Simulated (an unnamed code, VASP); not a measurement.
## ZrGa3As4: VASP beside the unnamed code

```
Zr Ga As
1.0
     5.22750    0.00000    0.00000
     0.00000    5.22750    0.00000
     0.00000    0.00000    5.22750
Zr Ga As
1 3 4
Cartesian
  2.6138 2.6138 2.6138
  2.6138 0.0000 0.0000
  0.0000 2.6138 0.0000
  0.0000 0.0000 2.6138
  0.0000 2.6138 2.6138
  2.6138 0.0000 2.6138
  2.6138 2.6138 0.0000
  0.0000 0.0000 0.0000
```

Alike in both runs: task relaxation of cell and atoms; functional PBE; k mesh 4 × 4 × 4; occupations gaussian, width 0.1 eV; no spin polarisation.

|  | VASP | unnamed code |
| --- | --- | --- |
| version | VASP 6.6.1 | unnamed code |
| potentials or method | VASP PAW PBE potentials, release 64 (Zr_sv, Ga_d, As) | scalar-relativistic, plane waves, PAW |
| plane-wave cutoff (eV) | 600 | 420 |
| valence electrons in the cell | 71 | 111 |

```csv
,VASP,unnamed code,unnamed code less VASP
"gap on the k mesh at the Fermi level, each at its own relaxed structure (eV)",none,none,-
relaxed volume (Å³/atom),20.51,20.49,-0.026
relaxed length of the cell vector where the two differ most in proportion (Å),5.475,5.473,-0.0023
```

A gap of «none» marks a metal or a gap that the smearing closes. VASP's potentials hold 71 valence electrons a cell and the unnamed code's 111, so a difference there can come from the potentials and not from the codes.

Run times:

|  | VASP | unnamed code |
| --- | --- | --- |
| wall time | not given | 30 s |
| run on | 1 core | 1 thread |
| processor | Intel Xeon 6975P-C (Granite Rapids) | Arm Neoverse V2 |
| launch command | `mpirun -np 1 vasp_std > vasp.out` | `dft run input.yaml --threads 1 --pin off --max-ram 2048MiB --backend cpu --events-out ev --progress --plain --runs-dir out` |

Each run was timed once on a shared host, so it is rough. The unnamed code's time covers its whole relaxation, of 4 steps. The unnamed code was a development build.
